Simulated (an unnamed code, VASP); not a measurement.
AlRu: VASP beside the unnamed code

```
Ru Al
1.0
     2.97000    0.00000    0.00000
     0.00000    2.97000    0.00000
     0.00000    0.00000    2.97000
Ru Al
1 1
Cartesian
  0.0000 0.0000 0.0000
  1.4850 1.4850 1.4850
```

Alike in both runs: task relaxation of cell and atoms; functional LDA; k mesh 14 × 14 × 14; occupations gaussian, width 0.1 eV; no spin polarisation.

|  | VASP | unnamed code |
| --- | --- | --- |
| version | VASP 6.6.1 | unnamed code |
| potentials or method | VASP PAW LDA potentials, release 64 (Ru_pv, Al), cutoff 500 eV | scalar-relativistic, plane waves, PAW |
| valence electrons in the cell | 17 | 19 |

|  | VASP | unnamed code | unnamed code less VASP |
| --- | --- | --- | --- |
| gap on the k mesh at the Fermi level, each at its own relaxed structure (eV) | none | none | - |
| relaxed volume (Å³/atom) | 12.92 | 12.89 | -0.035 |
| relaxed cell length with the largest relative difference (Å) | 2.957 | 2.954 | -0.0026 |

LDA's correlation is that of Perdew and Zunger in VASP and of Perdew and Wang (1992) in the unnamed code. A gap of «none» marks a metal or a gap that the smearing closes. VASP's potentials hold 17 valence electrons a cell and the unnamed code's 19, so a difference there can come from the potentials and not from the codes.

Cost of the runs:

|  | VASP | unnamed code |
| --- | --- | --- |
| wall time | not given | 4.6 s |
| run on | 1 core | 2 threads |
| processor | Intel Xeon Platinum 8488C (Sapphire Rapids) | AMD EPYC 7R13 (Zen 3) |
| launch command | `mpirun -np 1 vasp_std > vasp.out` | `dft run input.yaml --threads 2 --pin off --max-ram 32768MiB --backend cpu --events-out ev --progress --plain --runs-dir out` |

Each run was timed once on a host shared with other jobs, which can slow it. The unnamed code's time covers its whole relaxation, of 5 steps. The unnamed code was a development build. These times show the scale of the cost.
